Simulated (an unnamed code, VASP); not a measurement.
# Zn2C in VASP and in the unnamed code

```xyz
3
Lattice="0.1058 2.6064 2.6064 2.6064 0.1058 2.6064 2.6064 2.6064 0.1058" Properties=species:S:1:pos:R:3 pbc="T T T"
C     0.0000    0.0000    0.0000
Zn    1.3296    1.3296    1.3296
Zn    3.9889    3.9889    3.9889
```

Change from the starting cell: epitaxial 111 strain -3.0%.

Alike in both runs: task single point; functional r2SCAN; k mesh 8 × 8 × 8; occupations fermi-dirac, width 0.02 eV; no spin polarisation.

```csv
,VASP,unnamed code
version,VASP 6.6.1,unnamed code
potentials or method,"VASP PAW PBE potentials, release 64 (C, Zn)","plane waves, PAW"
plane-wave cutoff (eV),660,500
valence electrons in the cell,28,28
```

|  | VASP | unnamed code | unnamed code less VASP |
| --- | --- | --- | --- |
| pressure (GPa) | 5.8 | 5.3 | -0.49 |
| traceless stress, the component that is largest in VASP (GPa) | -2.68 | -2.63 | +0.045 |

VASP's potentials were made for PBE, not for r2SCAN. The functional is the same, so the differences come from potentials, cutoffs and numerics.

How long it took:

- unnamed code: 2.1 s of wall time on 2 threads of an Intel Xeon 6975P-C (Granite Rapids), started by `dft run input.yaml --threads 2 --pin off --max-ram 2211MiB --backend cpu --events-out ev --progress --plain --runs-dir out`.

Each run was timed once on a host shared with other jobs, which can slow it. A run may also have computed things that aren't shown. The unnamed code was a development build. These times show the scale of the cost.
